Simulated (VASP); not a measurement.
# AlPt (Pm-3m) in VASP: single point with PBEsol

Aim: the single point of AlPt with PBEsol.

Program: VASP 6.6.1. These are calculated values, not measurements. Logs are shortened: lines on timing, memory, paths and dates and some standing lists are left out, and cuts for length are marked.

### 1 The cell of the first run

The structure is cubic, space group Pm-3m (No. 221). The conventional cell has a = 3.092 Å, b = 3.092 Å, c = 3.092 Å, α = 90.00°, β = 90.00°, γ = 90.00°. Within 3.5 Å of Al (site symmetry m-3m) lie 8 Pt at 2.68 Å and 6 Al at 3.09 Å. Within 3.5 Å of Pt (site symmetry m-3m) lie 8 Al at 2.68 Å and 6 Pt at 3.09 Å.

### 2 Single point, PBEsol

File INCAR:

```
PREC = Accurate
ENCUT = 500
EDIFF = 1E-6
ISMEAR = -1
SIGMA = 0.1
LREAL = False
LASPH = True
NELM = 120
ALGO = Normal
ISIF = 2
LWAVE = False
LCHARG = False
GGA = PS
NBANDS = 14
GGA_COMPAT = False
```

File KPOINTS:

```
regular mesh
0
Gamma
  7 7 7
```

File POSCAR:

```
AlPt
1.0
    3.0915460000      0.0000000000      0.0000000000
    0.0000000000      3.0915460000      0.0000000000
    0.0000000000      0.0000000000      3.0915460000
Al Pt
1 1
Direct
    0.0000000000      0.0000000000      0.0000000000
    0.5000000000      0.5000000000      0.5000000000
```

Potentials or basis: VASP PAW PBE potentials, release 64 (Al, Pt).

Run with:

```
$ cat potpaw_PBE.64/Al/POTCAR potpaw_PBE.64/Pt/POTCAR > POTCAR
$ mpirun -np 1 vasp_std > vasp.out
```

OUTCAR:

```text
PREC = Accurate
   ENCUT = 500
   EDIFF = 1E-6
   ISMEAR = -1
   LREAL = False
   LASPH = True
   NELM = 120
   ISIF = 2
   GGA = PS

 ion  position               nearest neighbor table
   1  0.000  0.000  0.000-   2 2.68   2 2.68   2 2.68   2 2.68   2 2.68   2 2.68   2 2.68   2 2.68

   2  0.500  0.500  0.500-   1 2.68   1 2.68   1 2.68   1 2.68   1 2.68   1 2.68   1 2.68   1 2.68

  LATTYP: Found a simple cubic cell.
 ALAT       =     3.0915460000

  Lattice vectors:

 A1 = (   3.0915460000,   0.0000000000,   0.0000000000)
 A2 = (   0.0000000000,   3.0915460000,   0.0000000000)
 A3 = (   0.0000000000,   0.0000000000,   3.0915460000)

Analysis of symmetry for initial positions (statically):
=====================================================================
 Subroutine PRICEL returns:
 Original cell was already a primitive cell.

 Routine SETGRP: Setting up the symmetry group for a
 simple cubic supercell.

 Subroutine GETGRP returns: Found 48 space group operations
 (whereof 48 operations were pure point group operations)
 out of a pool of 48 trial point group operations.

The static configuration has the point symmetry O_h .

Analysis of symmetry for dynamics (positions and initial velocities):
=====================================================================
 Subroutine PRICEL returns:
 Original cell was already a primitive cell.

 Routine SETGRP: Setting up the symmetry group for a
 simple cubic supercell.

 Subroutine GETGRP returns: Found 48 space group operations
 (whereof 48 operations were pure point group operations)
 out of a pool of 48 trial point group operations.

The dynamic configuration has the point symmetry O_h .

 Subroutine INISYM returns: Found 48 space group operations
 (whereof 48 operations are pure point group operations),
 and found     1 'primitive' translations

----------------------------------------------------------------------------------------

                                     Primitive cell

  volume of cell :      29.5479

  direct lattice vectors                    reciprocal lattice vectors
     3.091546000  0.000000000  0.000000000     0.323462759  0.000000000  0.000000000
     0.000000000  3.091546000  0.000000000     0.000000000  0.323462759  0.000000000
     0.000000000  0.000000000  3.091546000     0.000000000  0.000000000  0.323462759

  length of vectors
     3.091546000  3.091546000  3.091546000     0.323462759  0.323462759  0.323462759

  position of ions in fractional coordinates (direct lattice)
     0.000000000  0.000000000  0.000000000
[... 84 lines left out ...]
   NELECT =      13.0000    total number of electrons
   NUPDOWN=      -1.0000    fix difference up-down
   EMIN   =  10.00;   EMAX   =-10.00  energy-range for DOS
   EFERMI =   0.00;   METHOD = LEGACY
   ISMEAR =    -1;   SIGMA  =   0.10  broadening in eV -4-tet -1-fermi 0-gaus
   EFERMI_NEDOS =   21; number of points for ismear=-14 and -15
   IALGO  =     38    algorithm
   IMIX   =      4    mixing-type and parameters
     AMIX     =   0.40;   BMIX     =  1.00
     AMIX_MAG =   1.60;   BMIX_MAG =  1.00
  volume/ion in A,a.u.               =      14.77        99.70
  Fermi-wavevector in a.u.,A,eV,Ry     =   1.245127  2.352948 21.093665  1.550341
  Thomas-Fermi vector in A             =   2.379363
   LORBIT       =      0    0 simple, 1 ext, 2 COOP (PROOUT), +10 PAW based schemes
   GGA     = PS    functional components
   LHFCALC =     F    Hartree Fock is set to
   AEXX    =    0.0000 exact exchange contribution
   IVDW    =     0    specifies the selected vdW correction
   LEPSILON=     F    determine dielectric tensor
   LRPA    =     F    only Hartree local field effects (RPA)
 non-spin polarized calculation
  energy-cutoff  :      500.00
  volume of cell :       29.55
 maximum number of plane-waves:       764
 NGX is ok and might be reduce to    24

 number of electron      12.9999997 magnetization

 Free energy of the ion-electron system (eV)
  ---------------------------------------------------
  ext. energy  EPLUGINS =         0.00000000
  ---------------------------------------------------
  free energy    TOTEN  =       -12.94511530 eV

  energy without entropy =      -12.93155702  energy(sigma->0) =      -12.93833616

 E-fermi :  10.7282     XC(G=0): -12.1984

 val. band max:       10.5611176448   @ k =   0.2857   0.0000   0.0000
 cond. band min:      10.9235106075   @ k =   0.4286   0.2857   0.2857
 fundamental gap:      0.3623929627
 Fermi energy:        10.7282232343

 k-point     1 :       0.0000    0.0000    0.0000
  band No.  band energies     occupation
      1      -0.9257      2.00000
      2       5.0514      2.00000
      3       5.0514      2.00000
      4       8.0114      2.00000
      5       8.0114      2.00000
      6       8.0114      2.00000
      7      14.4865      0.00000
      8      14.4865      0.00000
      9      14.4865      0.00000
     10      19.6781      0.00000
     11      19.6781      0.00000
     12      20.1929      0.00000
     13      28.3676      0.00000
     14      28.3676      0.00000
[... 309 lines left out ...]
      1       4.0781      2.00000
      2       4.3827      2.00000
      3       4.3827      2.00000
      4       8.8272      2.00000
      5       8.8272      2.00000
      6      10.4245      1.90842
      7      11.7602      0.00007
      8      12.7449      0.00000
      9      12.7449      0.00000
     10      15.9902      0.00000
     11      16.9906      0.00000
     12      16.9906      0.00000
     13      18.5068      0.00000
     14      32.2792      0.00000

------------------------ aborting loop because EDIFF is reached ----------------------------------------

  FORCE on cell =-STRESS in cart. coord.  units (eV):
  Direction    XX          YY          ZZ          XY          YZ          ZX
  --------------------------------------------------------------------------------------
  -------------------------------------------------------------------------------------
  Total       -1.0997795     -1.0997795     -1.0997795     -0.0000000      0.0000000     -0.0000000
  in kB      -59.6333286    -59.6333286    -59.6333286     -0.0000000      0.0000000     -0.0000000
  external PRESSURE =     -59.6333286 kB  Pullay stress =       0.0000000 kB

 VOLUME and BASIS-vectors are now :
 -----------------------------------------------------------------------------
  energy-cutoff  :      500.00
  volume of cell :       29.55
      direct lattice vectors                 reciprocal lattice vectors
     3.091546000  0.000000000  0.000000000     0.323462759  0.000000000  0.000000000
     0.000000000  3.091546000  0.000000000     0.000000000  0.323462759  0.000000000
     0.000000000  0.000000000  3.091546000     0.000000000  0.000000000  0.323462759

 POSITION                                       TOTAL-FORCE (eV/Angst)
 -----------------------------------------------------------------------------------
      0.00000      0.00000      0.00000         0.000000      0.000000      0.000000
      1.54577      1.54577      1.54577         0.000000      0.000000      0.000000
 -----------------------------------------------------------------------------------
    total drift:                                0.000000     -0.000000     -0.000000

  FREE ENERGIE OF THE ION-ELECTRON SYSTEM (eV)
  ---------------------------------------------------
  free  energy   TOTEN  =       -12.9451152978 eV

  energy  without entropy=      -12.9315570213  energy(sigma->0) =      -12.93833616
```

Wall time 5.6 s (1 thread of Intel Xeon 8481C, shared host); peak memory 0.14 GiB.

What came out:

| Property | Result |
| --- | --- |
| Free energy | -12.9451 eV |
| Pressure | -6.0 GPa |
| Band gap on the k mesh | zero (an odd number of electrons rules out a gap without spin polarisation) |

Caveat: the cell stands under tension; the PAW data sets were made with another functional, which shifts forces and pressure a little; spin-orbit coupling is left out, which moves the levels of the heavy elements.

The gap in the log of VASP goes by the Fermi energy; the results here count the filled bands.